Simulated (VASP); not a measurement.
A run of VASP 6.6.1 is set up as follows.

INCAR

```
PREC = Accurate
ENCUT = 500
EDIFF = 1E-6
ISMEAR = 0
SIGMA = 0.01
LREAL = False
LASPH = True
NELM = 120
ALGO = Normal
ISIF = 2
LWAVE = False
LCHARG = False
GGA = CA
NBANDS = 16
GGA_COMPAT = False
```

Contents of KPOINTS:

```
regular mesh
0
Gamma
  6 6 2
```

Contents of POSCAR:

```
NaH
1.0
    3.9533072863      0.0000000000      0.0000000000
   -1.9766536431      3.4236645389      0.0000000000
    0.0000000000      0.0000000000      4.8283237758
Na H
2 2
Direct
    0.3333333333      0.6666666667      0.2500000000
    0.6666666667      0.3333333333      0.7500000000
    0.6666666667      0.3333333333      0.2500000000
    0.3333333333      0.6666666667      0.7500000000
```

Potentials or basis: VASP PAW LDA potentials, release 64 (Na_pv, H).

Launch:

```bash
$ cat potpaw_LDA.64/Na_pv/POTCAR potpaw_LDA.64/H/POTCAR > POTCAR
$ mpirun -np 1 vasp_std > vasp.out
```

Question: Predict the band gap on the k mesh.

Answer: 2.98 eV, indirect (least direct gap 3.95 eV).

Question: Estimate the pressure.

Answer: -1.4 GPa.

Stress tensor (GPa, compression positive):
```
-1.32  0.00  0.00
 0.00 -1.32  0.00
 0.00  0.00 -1.54
```

Caveat: the k points lie up to 0.65 Å⁻¹ apart. A k mesh can miss the band edges.

Run time: the LDA single point behind this (4 atoms in its input) needed 12 s of wall time on one MPI rank of Intel Xeon Platinum 8488C (Sapphire Rapids). The host was shared, so the time is rough.
